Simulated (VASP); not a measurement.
# CrO2 in VASP: a series of runs, part 2 of 2

VASP 6.6.1. Earlier steps stand in the parts before.

### 3 Single point, PBEsol

This run uses another cell than the first one.

Contents of INCAR:

```
  ALGO = Normal
  DIPOL = 0.5 0.5 0.312
  EDIFF = 1E-6
  ENCUT = 520
  GGA = PS
  GGA_COMPAT = False
  IDIPOL = 3
  ISIF = 2
  ISMEAR = -1
  LASPH = True
  LCHARG = False
  LDIPOL = True
  LREAL = False
  LWAVE = False
  NBANDS = 20
  NELM = 120
  NELMDL = -8
  PREC = Accurate
  SIGMA = 0.02
```

Contents of KPOINTS:

```
k-points
0
Gamma
  12 12 1
```

Contents of POSCAR:

```
CrO2
1.0
    2.5874086474      0.0000000000      0.0000000000
   -1.2937043237      2.2407616186      0.0000000000
    0.0000000000      0.0000000000     28.8147732808
Cr O
1 2
Direct
    0.3333333333      0.6666666667      0.3123397818
    0.6666666667      0.3333333333      0.3522095596
    0.6666666667      0.3333333333      0.2724700040
```

Potentials or basis: VASP PAW PBE potentials, release 64 (Cr_sv, O).

On the command line:

```console
> cat potpaw_PBE.64/Cr_sv/POTCAR potpaw_PBE.64/O/POTCAR > POTCAR
> mpirun -np 1 vasp_std > vasp.out
```

Run time: 2.5 min. Hardware: 1 thread of Intel Xeon Platinum 8175M at 2.50GHz (Skylake/Cascade Lake), shared host; peak memory 0.3 GiB.

Results (log left out):

```
Free energy            : -26.3004 eV
Largest force          : 0.025 eV/Å
Band gap on the k mesh : 0.48 eV (least direct gap 1.73 eV)
```

Forces in eV/Å, atoms in the order of the input:
```
Cr   0.000  0.000  0.000
O    0.000  0.000  0.025
O    0.000  0.000 -0.025
```

Levels at points of the mesh, in eV from the valence-band top:
```tsv
k point	band 11	band 12	band 13	band 14	band 15	band 16
(0.00, 0.00, 0.00)	-3.35	-2.72	0.00	1.73	1.73	1.77
(0.50, 0.00, 0.00)	-3.09	-2.71	-1.17	1.13	1.44	2.80
```

Caveat: the PAW data sets were made with another functional, which shifts forces and pressure a little; the run has no spin polarisation. Spin polarisation is off, so any magnetic state and its effect on volume and gap are missing.

### 4 Single point, LDA

This run uses another cell than the first one.

Contents of INCAR:

```
PREC = Accurate
ENCUT = 520
EDIFF = 1E-6
ISMEAR = 0
SIGMA = 0.01
LREAL = False
LASPH = True
NELM = 120
ALGO = Normal
ISIF = 2
LWAVE = False
LCHARG = True
LDIPOL = True
IDIPOL = 3
DIPOL = 0.5 0.5 0.312
GGA = CA
LELF = True
LVHAR = True
LVACPOTAV = True
NBANDS = 20
GGA_COMPAT = False
NELMDL = -8
```

Contents of KPOINTS:

```
regular mesh
0
Gamma
  12 12 1
```

Contents of POSCAR:

```
CrO2
1.0
    2.5992331896      0.0000000000      0.0000000000
   -1.2996165948      2.2510019725      0.0000000000
    0.0000000000      0.0000000000     28.8147732808
Cr O
1 2
Direct
    0.3333333333      0.6666666667      0.3123397818
    0.6666666667      0.3333333333      0.3520772018
    0.6666666667      0.3333333333      0.2726023618
```

Potentials or basis: VASP PAW LDA potentials, release 64 (Cr_sv, O).

On the command line:

```console
> cat potpaw_LDA.64/Cr_sv/POTCAR potpaw_LDA.64/O/POTCAR > POTCAR
> mpirun -np 1 vasp_std > vasp.out
```

Run time: 62 s. Hardware: 1 thread of Intel Xeon 6975P-C (Granite Rapids), shared host; peak memory 0.24 GiB.

Results (log left out):

```yaml
Free_energy: -27.5951 eV
Largest_force: 0.365 eV/Å
Band_gap_on_the_k_mesh: 0.39 eV (least direct gap 1.68 eV)
```

Forces on the atoms (eV/Å):
```
Cr   0.000  0.000  0.000
O    0.000  0.000 -0.365
O    0.000  0.000  0.365
```

Levels at points of the mesh, in eV from the valence-band top:
| k point | band 10 | band 11 | band 12 | band 13 | band 14 | band 15 | band 16 | band 17 |
| --- | --- | --- | --- | --- | --- | --- | --- | --- |
| (0.00, 0.00, 0.00) | -3.41 | -3.41 | -2.70 | 0.00 | 1.68 | 1.68 | 1.68 | 1.68 |
| (0.50, 0.00, 0.00) | -5.09 | -3.14 | -2.67 | -1.17 | 1.03 | 1.34 | 2.70 | 3.20 |

Caveat: the run has no spin polarisation. Spin polarisation is off, so any magnetic state and its effect on volume and gap are missing.

### 5 Single point, LDA

This run uses another cell than the first one.

Contents of INCAR:

```
  PREC = Accurate
  ENCUT = 520
  EDIFF = 1E-6
  ISMEAR = -1
  SIGMA = 0.02
  LREAL = False
  LASPH = True
  NELM = 120
  ALGO = Normal
  ISIF = 2
  LWAVE = False
  LCHARG = False
  LDIPOL = True
  IDIPOL = 3
  DIPOL = 0.5 0.5 0.312
  NBANDS = 20
  GGA_COMPAT = False
  NELMDL = -8
```

Contents of KPOINTS:

```
Automatic mesh
0
Gamma
  12 12 1
```

Contents of POSCAR:

```
CrO2
1.0
    2.5652296793      0.0000000000      0.0000000000
   -1.2826148397      2.2215540688      0.0000000000
    0.0000000000      0.0000000000     28.8147732808
Cr O
1 2
Direct
    0.3333333333      0.6666666667      0.3123397818
    0.6666666667      0.3333333333      0.3518704631
    0.6666666667      0.3333333333      0.2728091005
```

On the command line:

```console
> cat potpaw_LDA.64/Cr_sv/POTCAR potpaw_LDA.64/O/POTCAR > POTCAR
> mpirun -np 1 vasp_std > vasp.out
```

It took 2.2 min on 1 thread of Intel Xeon Platinum 8259CL at 2.50GHz (Skylake/Cascade Lake), shared host; peak memory 0.25 GiB.

The run converged. Its results:

* Free energy: -27.6149 eV
* Largest force: 0.087 eV/Å
* Band gap on the k mesh: 0.51 eV (least direct gap 1.79 eV)

Forces in eV/Å, atoms in the order of the input:
```
Cr   0.000  0.000  0.000
O    0.000  0.000  0.087
O    0.000  0.000 -0.087
```

Levels at points of the mesh, in eV from the valence-band top:
```
           k point  band 11  band 12  band 13  band 14  band 15  band 16
(0.00, 0.00, 0.00)    -3.44    -2.80     0.00     1.79     1.79     1.80
(0.50, 0.00, 0.00)    -3.13    -2.74    -1.18     1.16     1.50     2.89
```

Caveat: the run has no spin polarisation.

### 6 Single point, PBE

This run uses another cell than the first one.

Contents of INCAR:

```
PREC = Accurate ; ENCUT = 520
EDIFF = 1E-6 ; ISMEAR = -1
SIGMA = 0.02 ; LREAL = F
LASPH = T ; NELM = 120
ALGO = Normal ; ISIF = 2
LWAVE = F ; LCHARG = F
LDIPOL = T ; IDIPOL = 3
DIPOL = 0.5 0.5 0.312 ; GGA = PE
NBANDS = 20 ; GGA_COMPAT = F
NELMDL = -8
```

Contents of KPOINTS:

```
regular mesh
0
Gamma
  12 12 1
```

Contents of POSCAR:

```
CrO2
1.0
    2.5992331896      0.0000000000      0.0000000000
   -1.2996165948      2.2510019725      0.0000000000
    0.0000000000      0.0000000000     28.8147732808
Cr O
1 2
Direct
    0.3333333333      0.6666666667      0.3123397818
    0.6666666667      0.3333333333      0.3520772018
    0.6666666667      0.3333333333      0.2726023618
```

Potentials or basis: VASP PAW PBE potentials, release 64 (Cr_sv, O).

On the command line:

```console
> cat potpaw_PBE.64/Cr_sv/POTCAR potpaw_PBE.64/O/POTCAR > POTCAR
> mpirun -np 1 vasp_std > vasp.out
```

Run time: 2 min. Hardware: 1 thread of Intel Xeon Platinum 8259CL at 2.50GHz (Skylake/Cascade Lake), shared host; peak memory 0.3 GiB.

It converged, with:

* Free energy: -24.7928 eV
* Largest force: 0.531 eV/Å
* Band gap on the k mesh: 0.40 eV (least direct gap 1.67 eV)

Forces in eV/Å, atoms in the order of the input:
```
Cr   0.000  0.000  0.000
O    0.000  0.000  0.531
O    0.000  0.000 -0.531
```

Levels at points of the mesh, in eV from the valence-band top:
```
           k point  band 11  band 12  band 13  band 14  band 15  band 16
(0.00, 0.00, 0.00)    -3.37    -2.68     0.00     1.70     1.70     1.75
(0.50, 0.00, 0.00)    -3.13    -2.68    -1.15     1.06     1.34     2.76
```

Caveat: the run has no spin polarisation. Spin polarisation is off, so any magnetic state and its effect on volume and gap are missing.

### 7 Single point, r2SCAN

This run uses another cell than the first one.

POSCAR is that of step 6.

Contents of INCAR.step1:

```
PREC     = Accurate       # precision mode
ENCUT    = 580            # plane-wave cutoff, eV
ISMEAR   = -1             # smearing method
SIGMA    = 0.02           # smearing width, eV
LREAL    = F              # projectors in reciprocal space
LASPH    = T              # aspherical terms in the spheres
NELM     = 120            # most SCF steps
LDIPOL   = T            
IDIPOL   = 3            
DIPOL    = 0.5 0.5 0.312
NBANDS   = 20             # bands
GGA      = PE             # functional
ALGO     = Normal         # electronic algorithm
EDIFF    = 1E-5           # SCF threshold, eV
LWAVE    = T              # write WAVECAR
LCHARG   = F              # write CHGCAR
GGA_COMPAT= F            
NELMDL   = -8
```

Contents of INCAR.step2:

```
PREC     = Accurate       # precision mode
ENCUT    = 580            # plane-wave cutoff, eV
EDIFF    = 1E-6           # SCF threshold, eV
ISMEAR   = -1             # smearing method
SIGMA    = 0.02           # smearing width, eV
LREAL    = F              # projectors in reciprocal space
LASPH    = T              # aspherical terms in the spheres
NELM     = 120            # most SCF steps
ALGO     = Normal         # electronic algorithm
ISIF     = 2              # what is computed and relaxed
LWAVE    = F              # write WAVECAR
LCHARG   = F              # write CHGCAR
LDIPOL   = T            
IDIPOL   = 3            
DIPOL    = 0.5 0.5 0.312
METAGGA  = R2SCAN         # meta-GGA
LMIXTAU  = T            
NBANDS   = 20             # bands
ISTART   = 1            
GGA_COMPAT= F
```

Contents of KPOINTS:

```
Automatic mesh
0
Gamma
  12 12 1
```

On the command line:

```console
> cat potpaw_PBE.64/Cr_sv/POTCAR potpaw_PBE.64/O/POTCAR > POTCAR
> cp INCAR.step1 INCAR
> mpirun -np 1 vasp_std > vasp.out
> cp INCAR.step2 INCAR
> mpirun -np 1 vasp_std > vasp.out
```

It took 6.5 min on 1 thread of AMD EPYC 7R13 (Zen 3), shared host; peak memory 0.34 GiB.

Results (log left out):

```
Free energy            : -32.4431 eV
Largest force          : 0.029 eV/Å
Band gap on the k mesh : 0.42 eV (least direct gap 1.69 eV)
```

Forces in eV/Å, atoms in the order of the input:
```
Cr   0.000  0.000  0.000
O    0.000  0.000  0.029
O    0.000  0.000 -0.029
```

Levels at points of the mesh, in eV from the valence-band top:
| k point | band 11 | band 12 | band 13 | band 14 | band 15 | band 16 |
| --- | --- | --- | --- | --- | --- | --- |
| (0.00, 0.00, 0.00) | -3.46 | -2.78 | 0.00 | 1.85 | 1.85 | 1.98 |
| (0.50, 0.00, 0.00) | -3.24 | -2.80 | -1.15 | 1.15 | 1.40 | 3.04 |

Caveat: the PAW data sets were made with another functional, which shifts forces and pressure a little; the run has no spin polarisation. Spin polarisation is off, so any magnetic state and its effect on volume and gap are missing.

### 8 Summary

| level | potentials or basis | cell | cutoff (eV) | smearing | gap on the mesh (eV) | largest force (eV/Å) |
| --- | --- | --- | --- | --- | --- | --- |
| PBE | VASP PAW PBE potentials, release 64 (Cr_sv, O) | a = 2.620, b = 2.620, c = 28.815 Å, angles 90.0, 90.0, 120.0°, 3 atoms, atomic positions A | 520 | fermi-dirac 0.02 eV | 0.40 | 0.02 |
| PBEsol | VASP PAW PBE potentials, release 64 (Cr_sv, O) | a = 2.587, b = 2.587, c = 28.815 Å, angles 90.0, 90.0, 120.0°, 3 atoms, atomic positions B | 520 | fermi-dirac 0.02 eV | 0.48 | 0.03 |
| LDA | VASP PAW LDA potentials, release 64 (Cr_sv, O) | a = 2.599, b = 2.599, c = 28.815 Å, angles 90.0, 90.0, 120.0°, 3 atoms, atomic positions C | 520 | gaussian 0.01 eV | 0.39 | 0.37 |
| LDA | VASP PAW LDA potentials, release 64 (Cr_sv, O) | a = 2.565, b = 2.565, c = 28.815 Å, angles 90.0, 90.0, 120.0°, 3 atoms, atomic positions D | 520 | fermi-dirac 0.02 eV | 0.51 | 0.09 |
| PBE | VASP PAW PBE potentials, release 64 (Cr_sv, O) | a = 2.599, b = 2.599, c = 28.815 Å, angles 90.0, 90.0, 120.0°, 3 atoms, atomic positions C | 520 | fermi-dirac 0.02 eV | 0.40 | 0.53 |
| r2SCAN | VASP PAW PBE potentials, release 64 (Cr_sv, O) | a = 2.599, b = 2.599, c = 28.815 Å, angles 90.0, 90.0, 120.0°, 3 atoms, atomic positions C | 580 | fermi-dirac 0.02 eV | 0.42 | 0.03 |

Alike in all rows: task single point; no spin polarisation; k mesh 12 × 12 × 1.

Caveats: the run has no spin polarisation; the PAW data sets were made with another functional, which shifts forces and pressure a little (at least some runs).

Absolute energies hang on the potentials; compare differences alone.
